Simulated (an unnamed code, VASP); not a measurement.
## Cd3HgTe4: VASP beside the unnamed code

File INCAR:

```
SYSTEM = Cd3HgTe4
PREC = Accurate
ENCUT = 500
EDIFF = 1E-7
ISMEAR = 0
SIGMA = 0.1
LREAL = .False.
LASPH = .True.
NELM = 120
ALGO = Normal
ISIF = 3
LWAVE = .False.
LCHARG = .False.
GGA = PE
IBRION = 2
NSW = 90
EDIFFG = -0.04
GGA_COMPAT = .False.
NELMIN = 4
```

KPOINTS

```
Automatic mesh
0
Gamma
  4 4 4
  0 0 0
```

The input POSCAR:

```
Cd3HgTe4
1.0
    6.1910842600      0.0000000000      0.0000000000
    0.0000000000      6.1910842600      0.0000000000
    0.0000000000      0.0000000000      6.1910842600
Cd Hg Te
3 1 4
Direct
    0.0000000000      0.5000000000      0.5000000000
    0.5000000000      0.0000000000      0.5000000000
    0.5000000000      0.5000000000      0.0000000000
    0.0000000000      0.0000000000      0.0000000000
    0.7500000000      0.7500000000      0.2500000000
    0.7500000000      0.2500000000      0.7500000000
    0.2500000000      0.7500000000      0.7500000000
    0.2500000000      0.2500000000      0.2500000000
```

Input for the unnamed code:

```yaml
crystal:
  lattice:
    - [6.19108426, 0.0, 0.0]
    - [0.0, 6.19108426, 0.0]
    - [0.0, 0.0, 6.19108426]
  atoms:
    - { symbol: Cd, position: [0.0, 0.5, 0.5] }
    - { symbol: Cd, position: [0.5, 0.0, 0.5] }
    - { symbol: Cd, position: [0.5, 0.5, 0.0] }
    - { symbol: Hg, position: [0.0, 0.0, 0.0] }
    - { symbol: Te, position: [0.75, 0.75, 0.25] }
    - { symbol: Te, position: [0.75, 0.25, 0.75] }
    - { symbol: Te, position: [0.25, 0.75, 0.75] }
    - { symbol: Te, position: [0.25, 0.25, 0.25] }
basis:
  ecutwfc: 420
kpoints:
  mp_grid: { grid: [4, 4, 4] }
hamiltonian:
  xc: pbe
scf:
  occupations: { method: gaussian, width: 0.1 }
  lower_state_search: "off"
output:
  forces: true
  stress: true
  eigenvalues: true
relax:
  adjacent_minimum: "off"
  f_tol: 0.04
  max_steps: 70
  cell: { stress_tol: 0.4 }
```

Alike in both runs: task relaxation of cell and atoms; functional PBE; k mesh 4 × 4 × 4; occupations gaussian, width 0.1 eV; no spin polarisation.

|  | VASP | unnamed code |
| --- | --- | --- |
| version | VASP 6.6.1 | unnamed code |
| potentials or method | VASP PAW PBE potentials, release 64 (Cd, Hg, Te), cutoff 500 eV | scalar-relativistic, plane waves, PAW |
| valence electrons in the cell | 72 | 144 |

|  | VASP | unnamed code | unnamed code less VASP |
| --- | --- | --- | --- |
| gap on the k mesh at the Fermi level, each at its own relaxed structure (eV) | 0.19 | 0.19 | +0.005 |
| relaxed volume (Å³/atom) | 36.29 | 36.28 | -0.008 |
| relaxed cell length with the largest relative difference (Å) | 6.622 | 6.621 | -0.0005 |

VASP's potentials hold 72 valence electrons a cell and the unnamed code's 144, so a difference there can come from the potentials and not from the codes.

Neither program's run includes spin-orbit coupling. Noted on VASP's run: the volume moved by over 15 %.

How long it took:

- unnamed code: 88 s of wall time on 1 thread of an Arm Neoverse V2, started by `dft run input.yaml --threads 1 --pin off --max-ram 2560MiB --backend cpu --events-out ev --progress --plain --runs-dir out`.

Each run was timed once on a shared host, so it is rough. The unnamed code's time covers its whole relaxation, of 5 steps. The unnamed code was a development build.
